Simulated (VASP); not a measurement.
A run of VASP 6.6.1 is set up as follows.

Contents of INCAR:

```
SYSTEM = Mg8HS8
ALGO = Normal
EDIFF = 1E-6
EDIFFG = -0.02
ENCUT = 520
GGA = PE
IBRION = 2
ISIF = 2
ISMEAR = 0
LASPH = .TRUE.
LCHARG = .FALSE.
LREAL = Auto
LWAVE = .FALSE.
NELECT = 64.0
NELM = 100
NSW = 80
PREC = Accurate
SIGMA = 0.02
```

File KPOINTS:

```
k-points
0
G
  2 2 2
  0 0 0
```

POSCAR

```
Mg8HS8
1.0
    0.0000000000      5.2297550323     -5.2297550323
    5.2297550323      5.2297550323      0.0000000000
    5.2297550323      0.0000000000     -5.2297550323
Mg S H
8 8 1
Direct
    0.0000000000      0.5000000000      0.0000000000
    0.0000000000      0.0000000000      0.0000000000
    0.5000000000      0.5000000000      0.0000000000
    0.5000000000      0.0000000000      0.0000000000
    0.0000000000      0.5000000000      0.5000000000
    0.0000000000      0.0000000000      0.5000000000
    0.5000000000      0.5000000000      0.5000000000
    0.5000000000      0.0000000000      0.5000000000
    0.2500000000      0.7500000000      0.2500000000
    0.2500000000      0.2500000000      0.2500000000
    0.7500000000      0.7500000000      0.2500000000
    0.7500000000      0.2500000000      0.2500000000
    0.2500000000      0.7500000000      0.7500000000
    0.2500000000      0.2500000000      0.7500000000
    0.7500000000      0.7500000000      0.7500000000
    0.7500000000      0.2500000000      0.7500000000
    0.8861962270      0.3863742673      0.8757604739
```

Potentials or basis: VASP PAW PBE potentials, release 64 (Mg, S, H).

Command:

```sh
$ cat potpaw_PBE.64/Mg/POTCAR potpaw_PBE.64/S/POTCAR potpaw_PBE.64/H/POTCAR > POTCAR
$ mpirun -np 1 vasp_std > vasp.out
```

Task: What does it give for the energy gained by relaxing?

Result: 83.7 meV/atom.

Step by step:
```tsv
step	energy change (eV)	largest force (eV/Å)	pressure (GPa)
1	0.0000	0.9178	-4.26
3	-0.2160	0.5997	-3.95
5	-0.3389	0.5982	-4.11
7	-0.2732	1.8155	-2.51
9	-0.4964	1.0019	-3.61
11	-0.6499	1.2947	-2.83
13	-0.8708	1.3276	-2.30
15	-1.1118	0.6143	-3.09
17	-1.2558	0.3329	-3.24
19	-1.3060	0.2933	-3.08
21	-1.3410	0.3395	-3.23
23	-1.3736	0.2755	-3.08
25	-1.3936	0.1474	-3.09
27	-1.4054	0.1720	-3.19
29	-1.4097	0.2365	-3.11
31	-1.4143	0.1075	-3.17
33	-1.4189	0.0683	-3.16
35	-1.4209	0.0393	-3.14
37	-1.4222	0.0831	-3.16
39	-1.4228	0.0318	-3.15
41	-1.4231	0.0200	-3.13
42	-1.4233	0.0197	-3.13
```

Caveat: the k points lie up to 0.52 Å⁻¹ apart; the cell carries a net charge on a neutralising background, which shifts energy and pressure; the cell differs from its parent crystal (with an interstitial atom); the cell is charged against a uniform background, so pressure and absolute levels hang on convention.

Timing: the PBE relaxation behind this (17 atoms in its input) took 1.7 h of wall time on one MPI rank of Intel Xeon Platinum 8259CL (Skylake/Cascade Lake). The host was shared with other jobs, which can slow a run.
